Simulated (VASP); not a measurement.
# Si5H3C in VASP: single point with LDA

Aim: the single point of Si5H3C with LDA.

Program: VASP 6.6.1. These are calculated values, not measurements. Logs are shortened: lines on timing, memory, paths and dates and some standing lists are left out, and cuts for length are marked.

**1. The cell of the first run**

The cell holds a slab with vacuum, 18 atoms: a = 3.819 Å, b = 3.819 Å, c = 31.774 Å, α = 90.00°, β = 90.00°, γ = 120.00°.

**2. Single point, LDA**

The input, INCAR:

```
PREC = Accurate
ENCUT = 520
EDIFF = 1E-6
ISMEAR = 0
SIGMA = 0.03
LREAL = F
LASPH = T
NELM = 120
ALGO = Normal
ISIF = 2
LWAVE = F
LCHARG = T
LDIPOL = T
IDIPOL = 3
DIPOL = 0.5 0.5 0.500
LELF = T
LVHAR = T
LVACPOTAV = T
NBANDS = 42
GGA_COMPAT = F
NELMDL = -8
```

The input, KPOINTS:

```
Automatic mesh
0
Gamma
  9 9 1
```

The input, POSCAR:

```
Si5H3C
1.0
    3.8194131354     -0.0000000286      0.0000000000
   -1.9097065429      3.3077088171      0.0000000000
    0.0000000000      0.0000000000     31.7737474367
Si C H
10 2 6
Direct
    0.0000000000      0.0000000000      0.2915056239
    0.6666666667      0.3333333333      0.3161637087
    0.6666666667      0.3333333333      0.3896565816
    0.3333333333      0.6666666667      0.4141630184
    0.3333333333      0.6666666667      0.4877398113
    0.0000000000      0.0000000000      0.5122602496
    0.0000000000      0.0000000000      0.5858371233
    0.6666666667      0.3333333333      0.6103436060
    0.6666666667      0.3333333333      0.6838366392
    0.3333333333      0.6666666667      0.7084947587
    0.3333333333      0.6666666667      0.7680299112
    0.0000000000      0.0000000000      0.2319705714
    0.6254196081      0.7192189463      0.7803732089
    0.2807810537      0.9062006618      0.7803732089
    0.0937993382      0.3745803919      0.7803732089
   -0.2920861552     -0.0525538325      0.2196272982
    0.0525538325     -0.2395323227      0.2196272982
    0.2395323227      0.2920861552      0.2196272982
```

Potentials or basis: VASP PAW LDA potentials, release 64 (Si, C, H).

Run with:

```sh
$ cat potpaw_LDA.64/Si/POTCAR potpaw_LDA.64/C/POTCAR potpaw_LDA.64/H/POTCAR > POTCAR
$ mpirun -np 1 vasp_std > vasp.out
```

OUTCAR:

```text
PREC = Accurate
   ENCUT = 520
   EDIFF = 1E-6
   ISMEAR = 0
   LREAL = F
   LASPH = T
   NELM = 120
   ISIF = 2
   NELMDL = -8

 ion  position               nearest neighbor table
   1  0.000  0.000  0.292-  12 1.89   2 2.34   2 2.34   2 2.34
   2  0.667  0.333  0.316-   3 2.34   1 2.34   1 2.34   1 2.34
   3  0.667  0.333  0.390-   2 2.34   4 2.34   4 2.34   4 2.34
   4  0.333  0.667  0.414-   5 2.34   3 2.34   3 2.34   3 2.34
   5  0.333  0.667  0.488-   4 2.34   6 2.34   6 2.34   6 2.34
   6  0.000  0.000  0.512-   7 2.34   5 2.34   5 2.34   5 2.34
   7  0.000  0.000  0.586-   6 2.34   8 2.34   8 2.34   8 2.34
   8  0.667  0.333  0.610-   9 2.34   7 2.34   7 2.34   7 2.34
   9  0.667  0.333  0.684-   8 2.34  10 2.34  10 2.34  10 2.34
  10  0.333  0.667  0.708-  11 1.89   9 2.34   9 2.34   9 2.34
  11  0.333  0.667  0.768-  14 1.10  15 1.10  13 1.10  10 1.89
  12  0.000  0.000  0.232-  17 1.10  16 1.10  18 1.10   1 1.89
  13  0.625  0.719  0.780-  11 1.10
  14  0.281  0.906  0.780-  11 1.10
  15  0.094  0.375  0.780-  11 1.10
  16  0.708  0.947  0.220-  12 1.10
  17  0.053  0.760  0.220-  12 1.10
  18  0.240  0.292  0.220-  12 1.10

  LATTYP: Found a hexagonal cell.
 ALAT       =     3.8194131354
 C/A-ratio  =     8.3190129767

  Lattice vectors:

 A1 = (   3.8194131354,  -0.0000000286,   0.0000000000)
 A2 = (  -1.9097065429,   3.3077088171,   0.0000000000)
 A3 = (   0.0000000000,   0.0000000000,  31.7737474367)

Analysis of symmetry for initial positions (statically):
=====================================================================
 Subroutine PRICEL returns:
 Original cell was already a primitive cell.

 Routine SETGRP: Setting up the symmetry group for a
 hexagonal supercell.

 Subroutine GETGRP returns: Found  6 space group operations
 (whereof  3 operations were pure point group operations)
 out of a pool of 24 trial point group operations.

The static configuration has the point symmetry C_3 .
 The point group associated with its full space group is S_6 .

Analysis of symmetry for dynamics (positions and initial velocities):
=====================================================================
 Subroutine PRICEL returns:
 Original cell was already a primitive cell.

 Routine SETGRP: Setting up the symmetry group for a
 hexagonal supercell.

 Subroutine GETGRP returns: Found  6 space group operations
 (whereof  3 operations were pure point group operations)
 out of a pool of 24 trial point group operations.

The dynamic configuration has the point symmetry C_3 .
 The point group associated with its full space group is S_6 .

 Subroutine INISYM returns: Found  6 space group operations
 (whereof  3 operations are pure point group operations),
 and found     1 'primitive' translations

----------------------------------------------------------------------------------------

                                     Primitive cell

  volume of cell :     401.4138

  direct lattice vectors                    reciprocal lattice vectors
     3.819413135 -0.000000029  0.000000000     0.261820329  0.151162035  0.000000000
    -1.909706543  3.307708817  0.000000000     0.000000002  0.302324074  0.000000000
     0.000000000  0.000000000 31.773747437     0.000000000  0.000000000  0.031472523

  length of vectors
     3.819413135  3.819413135 31.773747437     0.302324074  0.302324074  0.031472523

  position of ions in fractional coordinates (direct lattice)
     0.000000000  0.000000000  0.291505624
     0.666666667  0.333333333  0.316163709
     0.666666667  0.333333333  0.389656582
     0.333333333  0.666666667  0.414163018
     0.333333333  0.666666667  0.487739811
     0.000000000  0.000000000  0.512260250
[... 10 lines left out ...]
     0.052553833  0.760467677  0.219627298
     0.239532323  0.292086155  0.219627298

  ion indices of the primitive-cell ions
   primitive index   ion index
                 1           1
                 2           2
                 3           3
                 4           4
                 5           5
                 6           6
[... 10 lines left out ...]
                17          17
                18          18

----------------------------------------------------------------------------------------

 KPOINTS: Automatic mesh

Automatic generation of k-mesh.
 Grid dimensions read from file:
 generate k-points for:    9    9    1

 Generating k-lattice:

  Cartesian coordinates                     Fractional coordinates (reciprocal lattice)
     0.029091148  0.016795782  0.000000000     0.111111111 -0.000000000  0.000000000
     0.000000000  0.033591564  0.000000000     0.000000000  0.111111111  0.000000000
     0.000000000  0.000000000  0.031472523     0.000000000  0.000000000  1.000000000

  Length of vectors
     0.033591564  0.033591564  0.031472523

  Shift w.r.t. Gamma in fractional coordinates (k-lattice)
     0.000000000  0.000000000  0.000000000

 Subroutine IBZKPT returns following result:
 ===========================================

 Found     15 irreducible k-points:

 Following reciprocal coordinates:
            Coordinates               Weight
  0.000000  0.000000  0.000000      1.000000
  0.111111  0.000000  0.000000      6.000000
  0.222222  0.000000  0.000000      6.000000
  0.333333  0.000000  0.000000      6.000000
  0.444444  0.000000  0.000000      6.000000
  0.111111  0.111111  0.000000      6.000000
  0.222222  0.111111  0.000000      6.000000
 -0.222222  0.333333  0.000000      6.000000
  0.333333  0.111111  0.000000      6.000000
 -0.333333  0.444444  0.000000      6.000000
  0.444444  0.111111  0.000000      6.000000
  0.222222  0.222222  0.000000      6.000000
  0.333333  0.222222  0.000000      6.000000
 -0.333333 -0.444444  0.000000      6.000000
  0.333333  0.333333  0.000000      2.000000
   k-points           NKPTS =     15   k-points in BZ     NKDIM =     15   number of bands    NBANDS=     42
   number of dos      NEDOS =    301   number of ions     NIONS =     18
   total plane-waves  NPLWV = 188160
   dimension x,y,z NGX =    28 NGY =   28 NGZ =  240
   dimension x,y,z NGXF=    56 NGYF=   56 NGZF=  480
   ions per type =              10   2   6
   NGX,Y,Z   is equivalent  to a cutoff of  12.19, 12.19, 12.56 a.u.
   NGXF,Y,Z  is equivalent  to a cutoff of  24.37, 24.37, 25.11 a.u.
 SYSTEM =  unknown system
   PREC   = accura    normal or accurate (medium, high low for compatibility)
   ISTART =      0    job   : 0-new  1-cont  2-samecut
   ICHARG =      2    charge: 1-file 2-atom 10-const
   ISPIN  =      1    spin polarized calculation?
   LNONCOLLINEAR =      F non collinear calculations
   LSORBIT =      F    spin-orbit coupling
   LASPH  =      T    aspherical Exc in radial PAW
   ENCUT  =  520.0 eV  38.22 Ry    6.18 a.u.   7.10  7.10 59.08*2*pi/ulx,y,z
   NELM   =    120;   NELMIN=  2; NELMDL= -8     # of ELM steps
   EDIFF  = 0.1E-05   stopping-criterion for ELM
   LREAL  =      F    real-space projection
   EDIFFG = 0.1E-04   stopping-criterion for IOM
   NSW    =      0    number of steps for IOM
   IBRION =     -1    ionic relax: 0-MD 1-quasi-New 2-CG
   NFREE  =      0    steps in history (QN), initial steepest desc. (CG)
   ISIF   =      2    stress and relaxation
   ISYM   =      2    0-nonsym 1-usesym 2-fastsym
   POTIM  = 0.5000    time-step for ionic-motion
   TEBEG  =    0.0;   TEEND  =   0.0 temperature during run
   PSTRESS=    0.0 pullay stress
   NELECT =      54.0000    total number of electrons
   NUPDOWN=      -1.0000    fix difference up-down
   EMIN   =  10.00;   EMAX   =-10.00  energy-range for DOS
   EFERMI =   0.00;   METHOD = LEGACY
   ISMEAR =     0;   SIGMA  =   0.03  broadening in eV -4-tet -1-fermi 0-gaus
   EFERMI_NEDOS =   21; number of points for ismear=-14 and -15
   IALGO  =     38    algorithm
   IMIX   =      4    mixing-type and parameters
     AMIX     =   0.40;   BMIX     =  1.00
     AMIX_MAG =   1.60;   BMIX_MAG =  1.00
  volume/ion in A,a.u.               =      22.30       150.49
  Fermi-wavevector in a.u.,A,eV,Ry     =   0.838833  1.585164  9.573605  0.703640
  Thomas-Fermi vector in A             =   1.952952
   LORBIT       =      0    0 simple, 1 ext, 2 COOP (PROOUT), +10 PAW based schemes
   GGA     = CA    functional components
   LHFCALC =     F    Hartree Fock is set to
   AEXX    =    0.0000 exact exchange contribution
   IVDW    =     0    specifies the selected vdW correction
   LEPSILON=     F    determine dielectric tensor
   LRPA    =     F    only Hartree local field effects (RPA)
 non-spin polarized calculation
 Gauss-broadening in eV      SIGMA  =   0.03
  energy-cutoff  :      520.00
  volume of cell :      401.41
 maximum number of plane-waves:     10875
   NGX = 15   NGY = 15   NGZ =119

 dipolmoment           0.000000      0.000000     -0.000000 electrons x Angstroem

 number of electron      54.0000002 magnetization

 dipolmoment           0.000000      0.000000      0.000172 electrons x Angstroem

 Free energy of the ion-electron system (eV)
  ---------------------------------------------------
  ext. energy  EPLUGINS =         0.00000000
  ---------------------------------------------------
  free energy    TOTEN  =      -101.77428311 eV

  energy without entropy =     -101.77428311  energy(sigma->0) =     -101.77428311

 E-fermi :   1.6771     XC(G=0):  -6.2161

 val. band max:        1.5095829884   @ k =   0.0000   0.0000   0.0000
 cond. band min:       2.2244084062   @ k =   0.4444   0.0000   0.0000
 fundamental gap:      0.7148254178
 Fermi energy:         1.6770987142

 k-point     1 :       0.0000    0.0000    0.0000
  band No.  band energies     occupation
      1     -12.2622      2.00000
      2     -12.2597      2.00000
      3     -10.3607      2.00000
      4      -9.9709      2.00000
      5      -9.3960      2.00000
      6      -8.7603      2.00000
[... 31 lines left out ...]
     38       4.7476      0.00000
     39       4.9116      0.00000
[... 586 lines left out ...]
     38       7.0066      0.00000
     39       7.2717      0.00000
 [bands above 39 left out]

------------------------ aborting loop because EDIFF is reached ----------------------------------------

  FORCE on cell =-STRESS in cart. coord.  units (eV):
  Direction    XX          YY          ZZ          XY          YZ          ZX
  --------------------------------------------------------------------------------------
  -------------------------------------------------------------------------------------
  Total       -0.0497915     -0.0497915      0.1017351      0.0000000      0.0000000      0.0000000
  in kB       -0.1987346     -0.1987346      0.4060591      0.0000001      0.0000000      0.0000000
  external PRESSURE =       0.0028633 kB  Pullay stress =       0.0000000 kB

 VOLUME and BASIS-vectors are now :
 -----------------------------------------------------------------------------
  energy-cutoff  :      520.00
  volume of cell :      401.41
      direct lattice vectors                 reciprocal lattice vectors
     3.819413135 -0.000000029  0.000000000     0.261820329  0.151162035  0.000000000
    -1.909706543  3.307708817  0.000000000     0.000000002  0.302324074  0.000000000
     0.000000000  0.000000000 31.773747437     0.000000000  0.000000000  0.031472523

 POSITION                                       TOTAL-FORCE (eV/Angst)
 -----------------------------------------------------------------------------------
      0.00000      0.00000      9.26223         0.000000      0.000000      0.016139
      1.90971      1.10257     10.04571         0.000000      0.000000      0.002243
      1.90971      1.10257     12.38085         0.000000      0.000000      0.000329
      0.00000      2.20514     13.15951         0.000000      0.000000      0.000049
      0.00000      2.20514     15.49732         0.000000      0.000000      0.000219
      0.00000      0.00000     16.27643         0.000000      0.000000     -0.000219
[... 10 lines left out ...]
     -1.25155      2.51541      6.97838         0.031782     -0.037844     -0.017233
      0.35707      0.96614      6.97838         0.016883      0.046446     -0.017233
 -----------------------------------------------------------------------------------
    total drift:                                0.000000      0.000000      0.008540

  FREE ENERGIE OF THE ION-ELECTRON SYSTEM (eV)
  ---------------------------------------------------
  free  energy   TOTEN  =      -101.7742831138 eV

  energy  without entropy=     -101.7742831138  energy(sigma->0) =     -101.77428311

 vacuum level on the upper side and lower side of the slab         5.430         5.428
```

Wall time 17 min (1 thread of Intel Xeon 8259CL, shared host); peak memory 0.47 GiB.

Results:

- Free energy: -101.7743 eV
- Largest force: 0.052 eV/Å
- Band gap on the k mesh: 0.71 eV (least direct gap 1.53 eV)

Forces on the atoms (eV/Å):
```
Si   0.000  0.000  0.016
Si   0.000  0.000  0.002
Si   0.000  0.000  0.000
Si   0.000  0.000  0.000
Si   0.000  0.000  0.000
Si   0.000  0.000  0.000
Si   0.000  0.000  0.000
Si   0.000  0.000  0.000
Si   0.000  0.000 -0.002
Si   0.000  0.000 -0.016
C    0.000  0.000 -0.027
C    0.000  0.000  0.027
H    0.049  0.009  0.017
H   -0.032  0.038  0.017
H   -0.017 -0.046  0.017
H   -0.049 -0.009 -0.017
H    0.032 -0.038 -0.017
H    0.017  0.046 -0.017
```

Levels at points of the mesh, in eV from the valence-band top:
| k point | band 23 | band 24 | band 25 | band 26 | band 27 | band 28 | band 29 | band 30 | band 31 | band 32 |
| --- | --- | --- | --- | --- | --- | --- | --- | --- | --- | --- |
| (0.00, 0.00, 0.00) | -0.56 | -0.23 | -0.23 | 0.00 | 0.00 | 1.53 | 1.63 | 1.78 | 2.14 | 2.44 |
